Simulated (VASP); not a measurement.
# Si (Pm-3m) in VASP: a series of runs

The runs below take Si through single point, relaxation of cell and atoms, with r2SCAN.

Everything below comes from runs of VASP 6.6.1. Logs are shortened: lines on timing, memory, paths and dates and some standing lists are left out, and cuts for length are marked.

### Step 1. The cell of the first run

Symmetry: Pm-3m, No. 221, cubic system. The conventional cell has a = 2.523 Å, b = 2.523 Å, c = 2.523 Å, α = 90.00°, β = 90.00°, γ = 90.00°. Within 3.3 Å of Si (site symmetry m-3m) lie 6 Si at 2.52 Å.

This isn't the form of Si at room conditions, which is diamond.

### Step 2. Single point, r2SCAN

POSCAR reads:

```
Si
1.0
    2.5228829341      0.0000000000      0.0000000000
    0.0000000000      2.5228829341      0.0000000000
    0.0000000000      0.0000000000      2.5228829341
Si
1
Direct
    0.0000000000      0.0000000000      0.0000000000
```

INCAR.step1 reads:

```
SYSTEM = Si
PREC = Accurate
ENCUT = 520
ISMEAR = 0
SIGMA = 0.1
LREAL = .FALSE.
LASPH = .TRUE.
NELM = 100
NBANDS = 8
GGA = PE
ALGO = Normal
EDIFF = 1E-4
LWAVE = .TRUE.
LCHARG = .FALSE.
```

INCAR.step2 reads:

```
SYSTEM = Si
PREC = Accurate
ENCUT = 520
EDIFF = 1E-6
ISMEAR = 0
SIGMA = 0.1
LREAL = .FALSE.
LASPH = .TRUE.
NELM = 100
ALGO = Normal
ISIF = 2
LWAVE = .FALSE.
LCHARG = .FALSE.
METAGGA = R2SCAN
LMIXTAU = .TRUE.
NBANDS = 8
ISTART = 1
```

KPOINTS reads:

```
Automatic mesh
0
G
  16 16 16
  0 0 0
```

Potentials or basis: VASP PAW PBE potentials, release 64 (Si).

Command:

```console
$ cat potpaw_PBE.64/Si/POTCAR > POTCAR
$ cp INCAR.step1 INCAR
$ mpirun -np 1 vasp_std > vasp.out
$ cp INCAR.step2 INCAR
$ mpirun -np 1 vasp_std > vasp.out
```

OUTCAR:

```text
SYSTEM = Si
   PREC = Accurate
   ENCUT = 520
   EDIFF = 1E-6
   ISMEAR = 0
   LREAL = .FALSE.
   LASPH = .TRUE.
   NELM = 100
   ISIF = 2
   METAGGA = R2SCAN
   ISTART = 1

 ion  position               nearest neighbor table
   1  0.000  0.000  0.000-

  LATTYP: Found a simple cubic cell.
 ALAT       =     2.5228829341

  Lattice vectors:

 A1 = (   2.5228829341,   0.0000000000,   0.0000000000)
 A2 = (   0.0000000000,   2.5228829341,   0.0000000000)
 A3 = (   0.0000000000,   0.0000000000,   2.5228829341)

Analysis of symmetry for initial positions (statically):
=====================================================================
 Subroutine PRICEL returns:
 Original cell was already a primitive cell.

 Routine SETGRP: Setting up the symmetry group for a
 simple cubic supercell.

 Subroutine GETGRP returns: Found 48 space group operations
 (whereof 48 operations were pure point group operations)
 out of a pool of 48 trial point group operations.

The static configuration has the point symmetry O_h .

Analysis of symmetry for dynamics (positions and initial velocities):
=====================================================================
 Subroutine PRICEL returns:
 Original cell was already a primitive cell.

 Routine SETGRP: Setting up the symmetry group for a
 simple cubic supercell.

 Subroutine GETGRP returns: Found 48 space group operations
 (whereof 48 operations were pure point group operations)
 out of a pool of 48 trial point group operations.

The dynamic configuration has the point symmetry O_h .

 Subroutine INISYM returns: Found 48 space group operations
 (whereof 48 operations are pure point group operations),
 and found     1 'primitive' translations

----------------------------------------------------------------------------------------

                                     Primitive cell

  volume of cell :      16.0580

  direct lattice vectors                    reciprocal lattice vectors
     2.522882934  0.000000000  0.000000000     0.396371939  0.000000000  0.000000000
     0.000000000  2.522882934  0.000000000     0.000000000  0.396371939  0.000000000
     0.000000000  0.000000000  2.522882934     0.000000000  0.000000000  0.396371939

  length of vectors
     2.522882934  2.522882934  2.522882934     0.396371939  0.396371939  0.396371939

  position of ions in fractional coordinates (direct lattice)
     0.000000000  0.000000000  0.000000000

  ion indices of the primitive-cell ions
   primitive index   ion index
                 1           1

----------------------------------------------------------------------------------------

 KPOINTS: Automatic mesh

Automatic generation of k-mesh.
 Grid dimensions read from file:
 generate k-points for:   16   16   16

 Generating k-lattice:

  Cartesian coordinates                     Fractional coordinates (reciprocal lattice)
     0.024773246  0.000000000  0.000000000     0.062500000  0.000000000  0.000000000
     0.000000000  0.024773246  0.000000000     0.000000000  0.062500000  0.000000000
     0.000000000  0.000000000  0.024773246     0.000000000  0.000000000  0.062500000

  Length of vectors
     0.024773246  0.024773246  0.024773246

  Shift w.r.t. Gamma in fractional coordinates (k-lattice)
     0.000000000  0.000000000  0.000000000

 Subroutine IBZKPT returns following result:
 ===========================================

 Found    165 irreducible k-points:

 Following reciprocal coordinates:
            Coordinates               Weight
  0.000000  0.000000  0.000000      1.000000
  0.062500  0.000000  0.000000      6.000000
  0.125000  0.000000  0.000000      6.000000
  0.187500  0.000000  0.000000      6.000000
  0.250000  0.000000  0.000000      6.000000
  0.312500  0.000000  0.000000      6.000000
[... 16 lines left out ...]
  0.437500  0.125000  0.000000     24.000000
  0.500000  0.125000  0.000000     12.000000
 [... further k-points ...]
   k-points           NKPTS =    165   k-points in BZ     NKDIM =    165   number of bands    NBANDS=      8
   number of dos      NEDOS =    301   number of ions     NIONS =      1
   total plane-waves  NPLWV =   8000
   dimension x,y,z NGX =    20 NGY =   20 NGZ =   20
   dimension x,y,z NGXF=    40 NGYF=   40 NGZF=   40
   ions per type =               1
   NGX,Y,Z   is equivalent  to a cutoff of  13.18, 13.18, 13.18 a.u.
   NGXF,Y,Z  is equivalent  to a cutoff of  26.36, 26.36, 26.36 a.u.
 SYSTEM =  Si
   PREC   = accura    normal or accurate (medium, high low for compatibility)
   ISTART =      1    job   : 0-new  1-cont  2-samecut
   ICHARG =      0    charge: 1-file 2-atom 10-const
   ISPIN  =      1    spin polarized calculation?
   LNONCOLLINEAR =      F non collinear calculations
   LSORBIT =      F    spin-orbit coupling
   LASPH  =      T    aspherical Exc in radial PAW
   ENCUT  =  520.0 eV  38.22 Ry    6.18 a.u.   4.69  4.69  4.69*2*pi/ulx,y,z
   NELM   =    100;   NELMIN=  2; NELMDL=  0     # of ELM steps
   EDIFF  = 0.1E-05   stopping-criterion for ELM
   LREAL  =      F    real-space projection
   EDIFFG = 0.1E-04   stopping-criterion for IOM
   NSW    =      0    number of steps for IOM
   IBRION =     -1    ionic relax: 0-MD 1-quasi-New 2-CG
   NFREE  =      0    steps in history (QN), initial steepest desc. (CG)
   ISIF   =      2    stress and relaxation
   ISYM   =      2    0-nonsym 1-usesym 2-fastsym
   POTIM  = 0.5000    time-step for ionic-motion
   TEBEG  =    0.0;   TEEND  =   0.0 temperature during run
   PSTRESS=    0.0 pullay stress
   NELECT =       4.0000    total number of electrons
   NUPDOWN=      -1.0000    fix difference up-down
   EMIN   =  10.00;   EMAX   =-10.00  energy-range for DOS
   EFERMI =   0.00;   METHOD = LEGACY
   ISMEAR =     0;   SIGMA  =   0.10  broadening in eV -4-tet -1-fermi 0-gaus
   EFERMI_NEDOS =   21; number of points for ismear=-14 and -15
   IALGO  =     38    algorithm
   IMIX   =      4    mixing-type and parameters
     AMIX     =   0.40;   BMIX     =  1.00
     AMIX_MAG =   1.60;   BMIX_MAG =  1.00
  volume/ion in A,a.u.               =      16.06       108.36
  Fermi-wavevector in a.u.,A,eV,Ry     =   1.030064  1.946540 14.436227  1.061033
  Thomas-Fermi vector in A             =   2.164144
   LORBIT       =      0    0 simple, 1 ext, 2 COOP (PROOUT), +10 PAW based schemes
   METAGGA = R2SCAN    functional components
   LHFCALC =     F    Hartree Fock is set to
   AEXX    =    0.0000 exact exchange contribution
   IVDW    =     0    specifies the selected vdW correction
   LEPSILON=     F    determine dielectric tensor
   LRPA    =     F    only Hartree local field effects (RPA)
 non-spin polarized calculation
 Gauss-broadening in eV      SIGMA  =   0.10
  energy-cutoff  :      520.00
  volume of cell :       16.06
 maximum number of plane-waves:       461
 NGX is ok and might be reduce to    20
   NGX =  9   NGY =  9   NGZ =  9

 number of electron       4.0000000 magnetization

 Free energy of the ion-electron system (eV)
  ---------------------------------------------------
  ext. energy  EPLUGINS =         0.00000000
  ---------------------------------------------------
  free energy    TOTEN  =        -8.29279474 eV

  energy without entropy =       -8.29085504  energy(sigma->0) =       -8.29182489

 E-fermi :   8.3228     XC(G=0): -11.2140

 val. band max:        8.2975024670   @ k =   0.5000   0.4375   0.4375
 cond. band min:       8.3558277905   @ k =   0.2500   0.2500   0.1250
 fundamental gap:      0.0583253235
 Fermi energy:         8.3228169259

 k-point     1 :       0.0000    0.0000    0.0000
  band No.  band energies     occupation
      1      -5.6330      2.00000
      2      16.1943      0.00000
      3      16.1943      0.00000
      4      16.6063      0.00000
      5      16.6063      0.00000
      6      16.6063      0.00000
      7      25.7187      0.00000
      8      34.7290      0.00000

 k-point     2 :       0.0625    0.0000    0.0000
  band No.  band energies     occupation
      1      -5.5407      2.00000
      2      14.1094      0.00000
      3      16.2691      0.00000
      4      16.6834      0.00000
      5      16.6834      0.00000
      6      18.5718      0.00000
      7      26.0360      0.00000
      8      34.0322      0.00000

 k-point     3 :       0.1250    0.0000    0.0000
  band No.  band energies     occupation
      1      -5.2644      2.00000
      2      11.8324      0.00000
      3      16.4901      0.00000
      4      16.9138      0.00000
      5      16.9138      0.00000
      6      20.4461      0.00000
      7      27.0136      0.00000
      8      32.4558      0.00000

 k-point     4 :       0.1875    0.0000    0.0000
  band No.  band energies     occupation
      1      -4.8060      2.00000
      2       9.6214      0.00000
      3      16.8464      0.00000
      4      17.2945      0.00000
      5      17.2945      0.00000
      6      21.9499      0.00000
      7      28.5961      0.00000
      8      30.6167      0.00000

 k-point     5 :       0.2500    0.0000    0.0000
  band No.  band energies     occupation
      1      -4.1696      2.00000
      2       7.5203      2.00000
      3      17.3155      0.00000
      4      17.8188      0.00000
      5      17.8188      0.00000
      6      23.1795      0.00000
      7      28.7818      0.00000
      8      28.7818      0.00000
[... 177 lines left out ...]
 k-point    22 :       0.3750    0.1250    0.0000
  band No.  band energies     occupation
      1      -2.0416      2.00000
      2       4.1029      2.00000
      3      14.7164      0.00000
      4      19.5084      0.00000
      5      20.8079      0.00000
      6      22.8204      0.00000
      7      25.8263      0.00000
      8      27.4709      0.00000

 k-point    23 :       0.4375    0.1250    0.0000
  band No.  band energies     occupation
      1      -1.0076      2.00000
      2       2.5730      2.00000
      3      15.3737      0.00000
      4      20.2158      0.00000
      5      20.3326      0.00000
      6      22.6971      0.00000
      7      24.6506      0.00000
      8      27.8788      0.00000

 k-point    24 :       0.5000    0.1250    0.0000
  band No.  band energies     occupation
      1      -0.3560      2.00000
      2       1.7555      2.00000
      3      15.6717      0.00000
      4      19.9938      0.00000
      5      20.5596      0.00000
      6      22.7961      0.00000
      7      24.1499      0.00000
      8      27.9251      0.00000

 [... further k-points ...]

------------------------ aborting loop because EDIFF is reached ----------------------------------------

  FORCE on cell =-STRESS in cart. coord.  units (eV):
  Direction    XX          YY          ZZ          XY          YZ          ZX
  --------------------------------------------------------------------------------------
  -------------------------------------------------------------------------------------
  Total       -0.0078502     -0.0078502     -0.0078502      0.0000000     -0.0000000     -0.0000000
  in kB       -0.7832461     -0.7832461     -0.7832461      0.0000000     -0.0000000     -0.0000000
  external PRESSURE =      -0.7832461 kB  Pullay stress =       0.0000000 kB

 VOLUME and BASIS-vectors are now :
 -----------------------------------------------------------------------------
  energy-cutoff  :      520.00
  volume of cell :       16.06
      direct lattice vectors                 reciprocal lattice vectors
     2.522882934  0.000000000  0.000000000     0.396371939  0.000000000  0.000000000
     0.000000000  2.522882934  0.000000000     0.000000000  0.396371939  0.000000000
     0.000000000  0.000000000  2.522882934     0.000000000  0.000000000  0.396371939

 POSITION                                       TOTAL-FORCE (eV/Angst)
 -----------------------------------------------------------------------------------
      0.00000      0.00000      0.00000         0.000000      0.000000      0.000000
 -----------------------------------------------------------------------------------
    total drift:                               -0.000000      0.000000      0.000000

  FREE ENERGIE OF THE ION-ELECTRON SYSTEM (eV)
  ---------------------------------------------------
  free  energy   TOTEN  =        -8.2927947402 eV

  energy  without entropy=       -8.2908550429  energy(sigma->0) =       -8.29182489
```

Wall time 32 s (1 thread of Intel Xeon Platinum 8488C (Sapphire Rapids), shared host); peak memory 0.13 GiB.

Results:

```yaml
Free_energy: -8.2928 eV
Pressure: -0.1 GPa
Band_gap_on_the_k_mesh: zero (bands 2 and 3 overlap by 10.96 eV)
```

Levels at points of the mesh, in eV from the Fermi level:
```csv
k point,band 1,band 2,band 3,band 4,band 5,band 6
"(0.00, 0.00, 0.00)",-13.96,7.87,7.87,8.28,8.28,8.28
"(0.50, 0.00, 0.00)",-9.05,-6.90,10.66,11.95,11.95,15.53
"(0.50, 0.50, 0.00)",-3.48,-3.09,-3.09,1.76,15.56,18.29
"(0.50, 0.50, 0.50)",0.59,0.59,0.59,4.31,5.44,5.44
```

Caveat: the PAW data sets were made with another functional, which shifts forces and pressure a little.

### Step 3. Relaxation of cell and atoms, r2SCAN

This run uses another cell than the first one, of 15.55 Å³/atom.

POSCAR reads:

```
Si
1.0
    2.4962570231      0.0000000000      0.0000000000
    0.0000000000      2.4962570231      0.0000000000
    0.0000000000      0.0000000000      2.4962570231
Si
1
Direct
    0.0000000000      0.0000000000      0.0000000000
```

INCAR.step1 reads:

```
SYSTEM = Si
PREC = Accurate
ENCUT = 600
ISMEAR = 0
SIGMA = 0.1
LREAL = .False.
LASPH = .True.
NELM = 80
GGA = PE
ALGO = Normal
EDIFF = 1E-4
LWAVE = .True.
LCHARG = .False.
```

INCAR.step2 reads:

```
SYSTEM = Si
PREC = Accurate
ENCUT = 600
EDIFF = 1E-7
ISMEAR = 0
SIGMA = 0.1
LREAL = .False.
LASPH = .True.
NELM = 80
ALGO = Normal
ISIF = 3
LWAVE = .False.
LCHARG = .False.
METAGGA = R2SCAN
LMIXTAU = .True.
IBRION = 2
NSW = 80
EDIFFG = -0.01
ISTART = 1
```

KPOINTS reads:

```
Automatic mesh
0
Gamma
  16 16 16
  0 0 0
```

Potentials or basis: VASP PAW PBE potentials, release 64 (Si).

Command:

```console
$ cat potpaw_PBE.64/Si/POTCAR > POTCAR
$ cp INCAR.step1 INCAR
$ mpirun -np 1 vasp_std > vasp.out
$ cp INCAR.step2 INCAR
$ mpirun -np 1 vasp_std > vasp.out
```

It took 66 s on 1 thread of Intel Xeon Platinum 8488C (Sapphire Rapids), shared host; peak memory 0.13 GiB.

It converged, with:

* Free energy: -8.2927 eV
* Relaxed volume: 16.05 Å³/atom
* Relaxed cell: a = 2.523 Å, b = 2.523 Å, c = 2.523 Å, α = 90.00°, β = 90.00°, γ = 90.00°
* Space group after relaxing (to 0.1 Å): Pm-3m (No. 221)
* Energy gained by relaxing: 5.3 meV/atom
* Ionic steps: 3
* Pressure after relaxing: 0.0 GPa
* Band gap on the k mesh: zero (bands 2 and 3 overlap by 10.96 eV)

Step by step:
| step | energy change (eV) | largest force (eV/Å) | pressure (GPa) | volume (Å³) |
| --- | --- | --- | --- | --- |
| 1 | 0.0000 | 0.0000 | 3.49 | 15.55 |
| 2 | -0.0037 | 0.0000 | -1.74 | 16.33 |
| 3 | -0.0053 | 0.0000 | 0.00 | 16.05 |

Final structure:
```
Si
1.0
     2.52250    0.00000    0.00000
     0.00000    2.52250    0.00000
     0.00000    0.00000    2.52250
Si
1
Cartesian
  0.0000 0.0000 0.0000
```

Levels at points of the mesh, in eV from the Fermi level:
```tsv
k point	band 1	band 2	band 3	band 4	band 5	band 6
(0.00, 0.00, 0.00)	-13.96	7.87	7.87	8.29	8.29	8.29
(0.50, 0.00, 0.00)	-9.05	-6.91	10.66	11.95	11.95	15.54
(0.50, 0.50, 0.00)	-3.48	-3.09	-3.09	1.76	15.56	18.30
(0.50, 0.50, 0.50)	0.59	0.59	0.59	4.32	5.44	5.44
```

Caveat: the PAW data sets were made with another functional, which shifts forces and pressure a little. Zero-point motion and thermal expansion aren't in these numbers.

The gap in the log of VASP goes by the Fermi energy; the results here count the filled bands.